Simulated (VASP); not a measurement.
# Hf5S3 (P6/mmm) in VASP: notebook, part 2 of 3

VASP 6.6.1. Earlier steps stand in the parts before.

### 3 Single point, PBE

This run uses another cell than the first one, of 20.44 Å³/atom.

INCAR reads:

```
SYSTEM = Hf5S3
PREC = Accurate ; ENCUT = 500
EDIFF = 1E-6 ; ISMEAR = 0
SIGMA = 0.2 ; LREAL = .FALSE.
LASPH = .TRUE. ; NELM = 120
ALGO = Normal ; ISIF = 2
LWAVE = .FALSE. ; LCHARG = .FALSE.
GGA = PE ; NBANDS = 44
GGA_COMPAT = .FALSE.
```

KPOINTS reads:

```
regular mesh
0
G
  4 4 2
  0 0 0
```

POSCAR reads:

```
Hf5S3
1.0
    4.9211378236     -0.0000000027      0.0000000000
   -2.4605689095      4.2618303721      0.0000000000
    0.0000000000      0.0000000000      7.7978621228
Hf S
5 3
Direct
    0.3333333333      0.6666666667      0.3060782846
    0.6666666667      0.3333333333      0.3060782846
    0.6666666667      0.3333333333      0.6939217154
    0.3333333333      0.6666666667      0.6939217154
    0.0000000000      0.0000000000      0.0000000000
    0.3333333333      0.6666666667      0.0000000000
    0.6666666667      0.3333333333      0.0000000000
    0.0000000000      0.0000000000      0.5000000000
```

Potentials or basis: VASP PAW PBE potentials, release 64 (Hf_pv, S).

The run is started by

```sh
> cat potpaw_PBE.64/Hf_pv/POTCAR potpaw_PBE.64/S/POTCAR > POTCAR
> mpirun -np 1 vasp_std > vasp.out
```

OUTCAR:

```text
SYSTEM = Hf5S3
   PREC = Accurate
   ENCUT = 500
   EDIFF = 1E-6
   ISMEAR = 0
   LREAL = .FALSE.
   LASPH = .TRUE.
   NELM = 120
   ISIF = 2
   GGA = PE

 ion  position               nearest neighbor table
   1  0.333  0.667  0.306-   6 2.39   2 2.84   2 2.84   2 2.84   4 3.02   8 3.22   8 3.22   8 3.22
                             5 3.71   5 3.71   5 3.71
   2  0.667  0.333  0.306-   7 2.39   1 2.84   1 2.84   1 2.84   3 3.02   8 3.22   8 3.22   8 3.22
                             5 3.71   5 3.71   5 3.71
   3  0.667  0.333  0.694-   7 2.39   4 2.84   4 2.84   4 2.84   2 3.02   8 3.22   8 3.22   8 3.22
                             5 3.71   5 3.71   5 3.71
   4  0.333  0.667  0.694-   6 2.39   3 2.84   3 2.84   3 2.84   1 3.02   8 3.22   8 3.22   8 3.22
                             5 3.71   5 3.71   5 3.71
   5  0.000  0.000  0.000-   6 2.84   7 2.84   7 2.84   6 2.84   7 2.84   6 2.84   1 3.71   2 3.71
                             3 3.71   4 3.71   2 3.71   1 3.71   4 3.71   3 3.71   4 3.71   1 3.71
   6  0.333  0.667  0.000-   1 2.39   4 2.39   5 2.84   5 2.84   5 2.84
   7  0.667  0.333  0.000-   2 2.39   3 2.39   5 2.84   5 2.84   5 2.84
   8  0.000  0.000  0.500-   1 3.22   2 3.22   3 3.22   4 3.22   2 3.22   3 3.22   1 3.22   4 3.22
                             2 3.22   3 3.22   1 3.22   4 3.22

  LATTYP: Found a hexagonal cell.
 ALAT       =     4.9211378236
 C/A-ratio  =     1.5845648714

  Lattice vectors:

 A1 = (   4.9211378236,  -0.0000000027,   0.0000000000)
 A2 = (  -2.4605689095,   4.2618303721,   0.0000000000)
 A3 = (   0.0000000000,   0.0000000000,   7.7978621228)

Analysis of symmetry for initial positions (statically):
=====================================================================
 Subroutine PRICEL returns:
 Original cell was already a primitive cell.

 Routine SETGRP: Setting up the symmetry group for a
 hexagonal supercell.

 Subroutine GETGRP returns: Found 24 space group operations
 (whereof 24 operations were pure point group operations)
 out of a pool of 24 trial point group operations.

[... 134 lines left out ...]
   GGA     = PE    functional components
   LHFCALC =     F    Hartree Fock is set to
   AEXX    =    0.0000 exact exchange contribution
   IVDW    =     0    specifies the selected vdW correction
   LEPSILON=     F    determine dielectric tensor
   LRPA    =     F    only Hartree local field effects (RPA)
 non-spin polarized calculation
 Gauss-broadening in eV      SIGMA  =   0.20
  energy-cutoff  :      500.00
  volume of cell :      163.54
 maximum number of plane-waves:      4178
 NGX is ok and might be reduce to    36

 number of electron      67.9999986 magnetization

 Free energy of the ion-electron system (eV)
  ---------------------------------------------------
  ext. energy  EPLUGINS =         0.00000000
  ---------------------------------------------------
  free energy    TOTEN  =       -61.73341214 eV

  energy without entropy =      -61.55848543  energy(sigma->0) =      -61.64594879

 E-fermi :   5.7355     XC(G=0): -11.0077

 val. band max:        5.7326172750   @ k =   0.2500  -0.0000   0.5000
 cond. band min:       5.7552819468   @ k =   0.2500   0.2500   0.5000
 fundamental gap:      0.0226646718
 Fermi energy:         5.7354888754

 k-point     1 :       0.0000    0.0000    0.0000
  band No.  band energies     occupation
      1     -26.0327      2.00000
      2     -26.0327      2.00000
      3     -25.9700      2.00000
      4     -25.2398      2.00000
      5     -25.2398      2.00000
      6     -25.1988      2.00000
[... 365 lines left out ...]
     43       8.1145      0.00000
     44       8.5329      0.00000

------------------------ aborting loop because EDIFF is reached ----------------------------------------

  FORCE on cell =-STRESS in cart. coord.  units (eV):
  Direction    XX          YY          ZZ          XY          YZ          ZX
  --------------------------------------------------------------------------------------
  -------------------------------------------------------------------------------------
  Total       -0.5503649     -0.5503649     -0.3057865      0.0000000      0.0000000      0.0000000
  in kB       -5.3916798     -5.3916798     -2.9956538      0.0000000      0.0000000      0.0000000
  external PRESSURE =      -4.5930045 kB  Pullay stress =       0.0000000 kB

 VOLUME and BASIS-vectors are now :
 -----------------------------------------------------------------------------
  energy-cutoff  :      500.00
  volume of cell :      163.54
      direct lattice vectors                 reciprocal lattice vectors
     4.921137824 -0.000000003  0.000000000     0.203205038  0.117320483  0.000000000
    -2.460568910  4.261830372  0.000000000     0.000000000  0.234640967  0.000000000
     0.000000000  0.000000000  7.797862123     0.000000000  0.000000000  0.128240277

 POSITION                                       TOTAL-FORCE (eV/Angst)
 -----------------------------------------------------------------------------------
      0.00000      2.84122      2.38676        -0.000000     -0.000000     -0.029781
      2.46057      1.42061      2.38676         0.000000     -0.000000     -0.029781
      2.46057      1.42061      5.41111        -0.000000      0.000000      0.029781
      0.00000      2.84122      5.41111        -0.000000     -0.000000      0.029781
      0.00000      0.00000      0.00000         0.000000     -0.000000      0.000000
      0.00000      2.84122      0.00000         0.000000      0.000000     -0.000000
      2.46057      1.42061      0.00000        -0.000000      0.000000      0.000000
      0.00000      0.00000      3.89893         0.000000     -0.000000      0.000000
 -----------------------------------------------------------------------------------
    total drift:                                0.000000      0.000000     -0.000000

  FREE ENERGIE OF THE ION-ELECTRON SYSTEM (eV)
  ---------------------------------------------------
  free  energy   TOTEN  =       -61.7334121420 eV

  energy  without entropy=      -61.5584854312  energy(sigma->0) =      -61.64594879
```

OSZICAR:

```text
N       E                     dE             d eps       ncg     rms          rms(c)
DAV:   1     0.333567461881E+03    0.33357E+03   -0.34952E+04   720   0.141E+03
DAV:   2    -0.371966541896E+02   -0.37076E+03   -0.35733E+03   832   0.347E+02
DAV:   3    -0.639072342729E+02   -0.26711E+02   -0.26036E+02   944   0.619E+01
DAV:   4    -0.645406830869E+02   -0.63345E+00   -0.62657E+00   888   0.102E+01
DAV:   5    -0.645548831193E+02   -0.14200E-01   -0.14165E-01   928   0.143E+00    0.810E+01
DAV:   6    -0.619359055184E+02    0.26190E+01   -0.89969E+00   856   0.806E+00    0.495E+01
DAV:   7    -0.617707823334E+02    0.16512E+00   -0.19046E+00   864   0.555E+00    0.682E+00
DAV:   8    -0.617449537023E+02    0.25829E-01   -0.24923E-01   932   0.168E+00    0.202E+00
DAV:   9    -0.617374068264E+02    0.75469E-02   -0.10738E-01   920   0.871E-01    0.856E-01
DAV:  10    -0.617334639027E+02    0.39429E-02   -0.21006E-02   912   0.432E-01    0.274E-01
DAV:  11    -0.617334173824E+02    0.46520E-04   -0.97918E-04   904   0.119E-01    0.751E-02
DAV:  12    -0.617334162037E+02    0.11787E-05   -0.55141E-05   872   0.278E-02    0.369E-02
DAV:  13    -0.617334131147E+02    0.30890E-05   -0.11996E-05   908   0.130E-02    0.133E-02
DAV:  14    -0.617334121420E+02    0.97272E-06   -0.18559E-06   576   0.648E-03
   1 F= -.61733412E+02 E0= -.61645949E+02  d E =-.174927E+00
```

stdout:

```text
POSCAR found type information on POSCAR HfS
 POSCAR found :  2 types and       8 ions
 scaLAPACK will be used
 LDA part: xc-table for (Slater+PW92), standard interpolation
 POSCAR, INCAR and KPOINTS ok, starting setup
 FFT: planning ... GRIDC
 FFT: planning ... GRID_SOFT
 FFT: planning ... GRID
 WAVECAR not read
 entering main loop
```

It took 1.8 min on 1 thread of Intel Xeon 8259CL, shared host; peak memory 0.27 GiB.

Results:

* Free energy: -61.7334 eV
* Pressure: -0.5 GPa
* Largest force: 0.030 eV/Å
* Band gap on the k mesh: zero (bands 34 and 35 overlap by 0.31 eV)

Forces on the atoms (eV/Å):
```
Hf   0.000  0.000 -0.030
Hf   0.000  0.000 -0.030
Hf   0.000  0.000  0.030
Hf   0.000  0.000  0.030
Hf   0.000  0.000  0.000
S    0.000  0.000  0.000
S    0.000  0.000  0.000
S    0.000  0.000  0.000
```

Caveat: the k points lie up to 0.40 Å⁻¹ apart; spin-orbit coupling is left out, which moves the levels of the heavy elements.

### 4 Single point, PBE

This run uses another cell than the first one, of 21.79 Å³/atom.

INCAR reads:

```
SYSTEM = Hf5S3
PREC     = Accurate       ! precision mode
ENCUT    = 500            ! plane-wave cutoff, eV
EDIFF    = 1E-6           ! SCF threshold, eV
ISMEAR   = 0              ! smearing method
SIGMA    = 0.2            ! smearing width, eV
LREAL    = .False.        ! projectors in reciprocal space
LASPH    = .True.         ! aspherical terms in the spheres
NELM     = 120            ! most SCF steps
ALGO     = Normal         ! electronic algorithm
ISIF     = 2              ! what is computed and relaxed
LWAVE    = .False.        ! write WAVECAR
LCHARG   = .False.        ! write CHGCAR
GGA      = PE             ! functional
NBANDS   = 44             ! bands
GGA_COMPAT= .False.
```

KPOINTS reads:

```
regular mesh
0
Gamma
  4 4 3
  0 0 0
```

POSCAR reads:

```
Hf5S3
1.0
    6.2951094874      0.0000000000      0.0000000000
   -3.1475547437      5.4517247357      0.0000000000
    0.0000000000      0.0000000000      5.0796288894
Hf S
5 3
Direct
    0.5000000000      0.0000000000      0.0000000000
    0.0000000000      0.5000000000      0.0000000000
    0.5000000000      0.5000000000      0.0000000000
    0.0000000000      0.0000000000      0.0000000000
    0.0000000000      0.0000000000      0.5000000000
    0.5000000000      0.0000000000      0.5000000000
    0.0000000000      0.5000000000      0.5000000000
    0.5000000000      0.5000000000      0.5000000000
```

The run is started by

```sh
> cat potpaw_PBE.64/Hf_pv/POTCAR potpaw_PBE.64/S/POTCAR > POTCAR
> mpirun -np 1 vasp_std > vasp.out
```

Run time: 2.5 min. Hardware: 1 thread of Intel Xeon 8259CL, shared host; peak memory 0.3 GiB.

The run converged. Its results:

```yaml
Free_energy: -61.5172 eV
Pressure: -0.2 GPa
Band_gap_on_the_k_mesh: zero (bands 34 and 35 overlap by 0.36 eV)
```

Levels at points of the mesh, in eV from the Fermi level:
```tsv
k point	band 32	band 33	band 34	band 35	band 36	band 37
(0.00, 0.00, 0.00)	-1.10	-0.85	0.34	0.34	1.22	1.31
(0.50, 0.00, 0.00)	-0.64	-0.35	-0.02	0.12	0.24	0.24
```

Caveat: the k points lie up to 0.41 Å⁻¹ apart; spin-orbit coupling is left out, which moves the levels of the heavy elements.

(Continued in part 3 of 3.)

The gap in the log of VASP goes by the Fermi energy; the results here count the filled bands.